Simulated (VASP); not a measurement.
# InP (Imm2) in VASP: a series of runs

InP is run at these levels: r2SCAN; tasks: single point.

Program: VASP 6.6.1. These are calculated values, not measurements. Logs are shortened: lines on timing, memory, paths and dates and some standing lists are left out, and cuts for length are marked.

## 1. The cell of the first run

It takes space group Imm2 (No. 44, orthorhombic). The conventional cell has a = 4.129 Å, b = 4.160 Å, c = 5.861 Å, α = 90.00°, β = 90.00°, γ = 90.00°. Within 3.3 Å of In (site symmetry mm2) lie 4 P at 2.53 to 2.54 Å. P (site symmetry mm2) has 4 In at 2.53 to 2.54 Å within 3.3 Å.

## 2. Single point, r2SCAN (strain +0.0075 x Voigt [0, 0, 0, 0, 0, 1])

The input, POSCAR:

```
InP
1.0
    0.0109893750      2.9305000000      2.9305000000
    2.9305000000      0.0109893750      2.9305000000
    2.9414893750      2.9414893750      0.0000000000
In P
1 1
Direct
    0.0000000000      0.0000000000      0.0000000000
    0.7500000000      0.7500000000      0.7500000000
```

The input, INCAR.step1:

```
ALGO = Normal ; EDIFF = 1E-4
ENCUT = 520 ; GGA = PE
ISMEAR = 0 ; LASPH = T
LCHARG = F ; LREAL = F
LWAVE = T ; NBANDS = 16
NELM = 80 ; PREC = Accurate
SIGMA = 0.05
```

The input, INCAR.step2:

```
ALGO = Normal ; EDIFF = 1E-7
ENCUT = 520 ; ISIF = 2
ISMEAR = 0 ; ISTART = 1
LASPH = T ; LCHARG = F
LMIXTAU = T ; LREAL = F
LWAVE = F ; METAGGA = R2SCAN
NBANDS = 16 ; NELM = 80
PREC = Accurate ; SIGMA = 0.05
```

The input, KPOINTS:

```
k-points
0
Gamma
  8 8 8
```

Potentials or basis: VASP PAW PBE potentials, release 64 (In_d, P).

Launch:

```console
$ cat potpaw_PBE.64/In_d/POTCAR potpaw_PBE.64/P/POTCAR > POTCAR
$ cp INCAR.step1 INCAR
$ mpirun -np 1 vasp_std > vasp.out
$ cp INCAR.step2 INCAR
$ mpirun -np 1 vasp_std > vasp.out
```

OUTCAR:

```text
EDIFF = 1E-7
   ENCUT = 520
   ISIF = 2
   ISMEAR = 0
   ISTART = 1
   LASPH = T
   LREAL = F
   METAGGA = R2SCAN
   NELM = 80
   PREC = Accurate

 ion  position               nearest neighbor table
   1  0.000  0.000  0.000-   2 2.53   2 2.53   2 2.54   2 2.54
   2  0.750  0.750  0.750-   1 2.53   1 2.53   1 2.54   1 2.54

  LATTYP: Found a body centered orthorhombic cell.
 ALAT       =     4.1288115214
 B/A-ratio  =     1.0075282309
 C/A-ratio  =     1.4195368255

  Lattice vectors:

 A1 = (   2.9305000000,   0.0109893750,  -2.9305000000)
 A2 = (  -2.9305000000,  -0.0109893750,  -2.9305000000)
 A3 = (   0.0109893750,   2.9305000000,   2.9305000000)

Analysis of symmetry for initial positions (statically):
=====================================================================
 Subroutine PRICEL returns:
 Original cell was already a primitive cell.

 Routine SETGRP: Setting up the symmetry group for a
 body centered orthorhombic supercell.

 Subroutine GETGRP returns: Found  4 space group operations
 (whereof  4 operations were pure point group operations)
 out of a pool of  8 trial point group operations.

The static configuration has the point symmetry C_2v.

Analysis of symmetry for dynamics (positions and initial velocities):
=====================================================================
 Subroutine PRICEL returns:
 Original cell was already a primitive cell.

 Routine SETGRP: Setting up the symmetry group for a
 body centered orthorhombic supercell.

 Subroutine GETGRP returns: Found  4 space group operations
 (whereof  4 operations were pure point group operations)
 out of a pool of  8 trial point group operations.

The dynamic configuration has the point symmetry C_2v.

 Subroutine INISYM returns: Found  4 space group operations
 (whereof  4 operations are pure point group operations),
 and found     1 'primitive' translations

----------------------------------------------------------------------------------------

                                     Primitive cell

  volume of cell :      50.3326

  direct lattice vectors                    reciprocal lattice vectors
     0.010989375  2.930500000  2.930500000    -0.171261579  0.171261579  0.170619348
     2.930500000  0.010989375  2.930500000     0.171261579 -0.171261579  0.170619348
     2.941489375  2.941489375  0.000000000     0.169981916  0.169981916 -0.170619348

  length of vectors
     4.144367414  4.144367414  4.159894168     0.296263428  0.296263428  0.294785796

  position of ions in fractional coordinates (direct lattice)
     0.000000000  0.000000000  0.000000000
     0.750000000  0.750000000  0.750000000

  ion indices of the primitive-cell ions
   primitive index   ion index
                 1           1
                 2           2

----------------------------------------------------------------------------------------

 KPOINTS: k-points

Automatic generation of k-mesh.
 Grid dimensions read from file:
 generate k-points for:    8    8    8

 Generating k-lattice:

  Cartesian coordinates                     Fractional coordinates (reciprocal lattice)
    -0.021407697  0.021407697  0.021327419     0.125000000  0.000000000  0.000000000
     0.021407697 -0.021407697  0.021327419     0.000000000  0.125000000  0.000000000
     0.021247740  0.021247740 -0.021327419    -0.000000000 -0.000000000  0.125000000

  Length of vectors
     0.037032929  0.037032929  0.036848225

  Shift w.r.t. Gamma in fractional coordinates (k-lattice)
     0.000000000  0.000000000  0.000000000

 Subroutine IBZKPT returns following result:
 ===========================================

 Found     95 irreducible k-points:

 Following reciprocal coordinates:
            Coordinates               Weight
  0.000000  0.000000  0.000000      1.000000
  0.125000  0.000000  0.000000      4.000000
  0.250000  0.000000  0.000000      4.000000
  0.375000  0.000000  0.000000      4.000000
  0.500000  0.000000  0.000000      2.000000
  0.125000  0.125000  0.000000      2.000000
[... 16 lines left out ...]
  0.125000  0.000000  0.125000      4.000000
  0.250000  0.000000  0.125000      8.000000
 [... further k-points ...]
   k-points           NKPTS =     95   k-points in BZ     NKDIM =     95   number of bands    NBANDS=     16
   number of dos      NEDOS =    301   number of ions     NIONS =      2
   total plane-waves  NPLWV =  32768
   dimension x,y,z NGX =    32 NGY =   32 NGZ =   32
   dimension x,y,z NGXF=    64 NGYF=   64 NGZF=   64
   ions per type =               1   1
   NGX,Y,Z   is equivalent  to a cutoff of  12.84, 12.84, 12.79 a.u.
   NGXF,Y,Z  is equivalent  to a cutoff of  25.67, 25.67, 25.58 a.u.
 SYSTEM =  unknown system
   PREC   = accura    normal or accurate (medium, high low for compatibility)
   ISTART =      1    job   : 0-new  1-cont  2-samecut
   ICHARG =      0    charge: 1-file 2-atom 10-const
   ISPIN  =      1    spin polarized calculation?
   LNONCOLLINEAR =      F non collinear calculations
   LSORBIT =      F    spin-orbit coupling
   LASPH  =      T    aspherical Exc in radial PAW
   ENCUT  =  520.0 eV  38.22 Ry    6.18 a.u.   7.71  7.71  7.73*2*pi/ulx,y,z
   NELM   =     80;   NELMIN=  2; NELMDL=  0     # of ELM steps
   EDIFF  = 0.1E-06   stopping-criterion for ELM
   LREAL  =      F    real-space projection
   EDIFFG = 0.1E-05   stopping-criterion for IOM
   NSW    =      0    number of steps for IOM
   IBRION =     -1    ionic relax: 0-MD 1-quasi-New 2-CG
   NFREE  =      0    steps in history (QN), initial steepest desc. (CG)
   ISIF   =      2    stress and relaxation
   ISYM   =      2    0-nonsym 1-usesym 2-fastsym
   POTIM  = 0.5000    time-step for ionic-motion
   TEBEG  =    0.0;   TEEND  =   0.0 temperature during run
   PSTRESS=    0.0 pullay stress
   NELECT =      18.0000    total number of electrons
   NUPDOWN=      -1.0000    fix difference up-down
   EMIN   =  10.00;   EMAX   =-10.00  energy-range for DOS
   EFERMI =   0.00;   METHOD = LEGACY
   ISMEAR =     0;   SIGMA  =   0.05  broadening in eV -4-tet -1-fermi 0-gaus
   EFERMI_NEDOS =   21; number of points for ismear=-14 and -15
   IALGO  =     38    algorithm
   IMIX   =      4    mixing-type and parameters
     AMIX     =   0.40;   BMIX     =  1.00
     AMIX_MAG =   1.60;   BMIX_MAG =  1.00
  volume/ion in A,a.u.               =      25.17       169.83
  Fermi-wavevector in a.u.,A,eV,Ry     =   1.162026  2.195911 18.372018  1.350305
  Thomas-Fermi vector in A             =   2.298592
   LORBIT       =      0    0 simple, 1 ext, 2 COOP (PROOUT), +10 PAW based schemes
   METAGGA = R2SCAN    functional components
   LHFCALC =     F    Hartree Fock is set to
   AEXX    =    0.0000 exact exchange contribution
   IVDW    =     0    specifies the selected vdW correction
   LEPSILON=     F    determine dielectric tensor
   LRPA    =     F    only Hartree local field effects (RPA)
 non-spin polarized calculation
 Gauss-broadening in eV      SIGMA  =   0.05
  energy-cutoff  :      520.00
  volume of cell :       50.33
 maximum number of plane-waves:      1370
   NGX = 15   NGY = 15   NGZ = 15

 number of electron      18.0000005 magnetization

 Free energy of the ion-electron system (eV)
  ---------------------------------------------------
  ext. energy  EPLUGINS =         0.00000000
  ---------------------------------------------------
  free energy    TOTEN  =       -32.29098470 eV

  energy without entropy =      -32.29098470  energy(sigma->0) =      -32.29098470

 E-fermi :   5.2372     XC(G=0):  -9.8818

 val. band max:        5.0238005571   @ k =   0.0000   0.0000   0.0000
 cond. band min:       6.1806045752   @ k =   0.0000   0.0000   0.0000
 fundamental gap:      1.1568040181
 Fermi energy:         5.2372462042

 k-point     1 :       0.0000    0.0000    0.0000
  band No.  band energies     occupation
      1      -9.6456      2.00000
      2      -9.6435      2.00000
      3      -9.6411      2.00000
      4      -9.4640      2.00000
      5      -9.4639      2.00000
      6      -6.9884      2.00000
[... 8 lines left out ...]
     15      14.9343      0.00000
     16      14.9347      0.00000

 k-point     2 :       0.1250    0.0000    0.0000
  band No.  band energies     occupation
      1      -9.6672      2.00000
      2      -9.6357      2.00000
      3      -9.6329      2.00000
      4      -9.4639      2.00000
      5      -9.4638      2.00000
      6      -6.7983      2.00000
[... 8 lines left out ...]
     15      14.2789      0.00000
     16      14.9394      0.00000

 k-point     3 :       0.2500    0.0000    0.0000
  band No.  band energies     occupation
      1      -9.7172      2.00000
      2      -9.6176      2.00000
      3      -9.6152      2.00000
      4      -9.4616      2.00000
      5      -9.4611      2.00000
      6      -6.2692      2.00000
[... 8 lines left out ...]
     15      14.0687      0.00000
     16      14.6463      0.00000

 k-point     4 :       0.3750    0.0000    0.0000
  band No.  band energies     occupation
      1      -9.7632      2.00000
      2      -9.6033      2.00000
      3      -9.6014      2.00000
      4      -9.4550      2.00000
      5      -9.4542      2.00000
      6      -5.5643      2.00000
[... 8 lines left out ...]
     15      15.0219      0.00000
     16      15.0902      0.00000
[... 324 lines left out ...]
 k-point    22 :      -0.0000   -0.0000    0.1250
  band No.  band energies     occupation
      1      -9.6638      2.00000
      2      -9.6376      2.00000
      3      -9.6347      2.00000
      4      -9.4639      2.00000
      5      -9.4637      2.00000
      6      -6.8010      2.00000
[... 8 lines left out ...]
     15      14.3004      0.00000
     16      14.9356      0.00000

 k-point    23 :       0.1250    0.0000    0.1250
  band No.  band energies     occupation
      1      -9.6810      2.00000
      2      -9.6275      2.00000
      3      -9.6273      2.00000
      4      -9.4703      2.00000
      5      -9.4585      2.00000
      6      -6.7375      2.00000
[... 8 lines left out ...]
     15      15.0847      0.00000
     16      15.3745      0.00000

 k-point    24 :       0.2500    0.0000    0.1250
  band No.  band energies     occupation
      1      -9.7225      2.00000
      2      -9.6112      2.00000
      3      -9.6085      2.00000
      4      -9.4749      2.00000
      5      -9.4530      2.00000
      6      -6.3208      2.00000
[... 8 lines left out ...]
     15      14.9647      0.00000
     16      15.9668      0.00000

 [... further k-points ...]
[... 5 lines left out ...]
  --------------------------------------------------------------------------------------
  -------------------------------------------------------------------------------------
  Total        0.4971165      0.4971165      0.4965815     -0.1763362      0.0000000      0.0000000
  in kB       15.8241232     15.8241232     15.8070948     -5.6131034      0.0000000      0.0000000
  external PRESSURE =      15.8184471 kB  Pullay stress =       0.0000000 kB

 VOLUME and BASIS-vectors are now :
 -----------------------------------------------------------------------------
  energy-cutoff  :      520.00
  volume of cell :       50.33
      direct lattice vectors                 reciprocal lattice vectors
     0.010989375  2.930500000  2.930500000    -0.171261579  0.171261579  0.170619348
     2.930500000  0.010989375  2.930500000     0.171261579 -0.171261579  0.170619348
     2.941489375  2.941489375  0.000000000     0.169981916  0.169981916 -0.170619348

 POSITION                                       TOTAL-FORCE (eV/Angst)
 -----------------------------------------------------------------------------------
      0.00000      0.00000      0.00000         0.000000      0.000000     -0.063830
      4.41223      4.41223      4.39575        -0.000000     -0.000000      0.063830
 -----------------------------------------------------------------------------------
    total drift:                                0.000001      0.000001     -0.000055

  FREE ENERGIE OF THE ION-ELECTRON SYSTEM (eV)
  ---------------------------------------------------
  free  energy   TOTEN  =       -32.2909846955 eV

  energy  without entropy=      -32.2909846955  energy(sigma->0) =      -32.29098470
```

It took 2.2 min on 1 thread of Intel Xeon Platinum 8259CL at 2.50GHz (Skylake/Cascade Lake), shared host; peak memory 0.23 GiB.

Results:

```
Free energy            : -32.2910 eV
Pressure               : 1.6 GPa
Largest force          : 0.064 eV/Å
Band gap on the k mesh : 1.16 eV, direct
```

Forces on the atoms (eV/Å):
```
In   0.000  0.000 -0.064
P    0.000  0.000  0.064
```

Caveat: the cell differs from its parent crystal (strain +0.0075 x Voigt [0, 0, 0, 0, 0, 1]); the PAW data sets were made with another functional, which shifts forces and pressure a little; spin-orbit coupling is left out, which moves the levels of the heavy elements.

(Continued in part 2 of 2.)
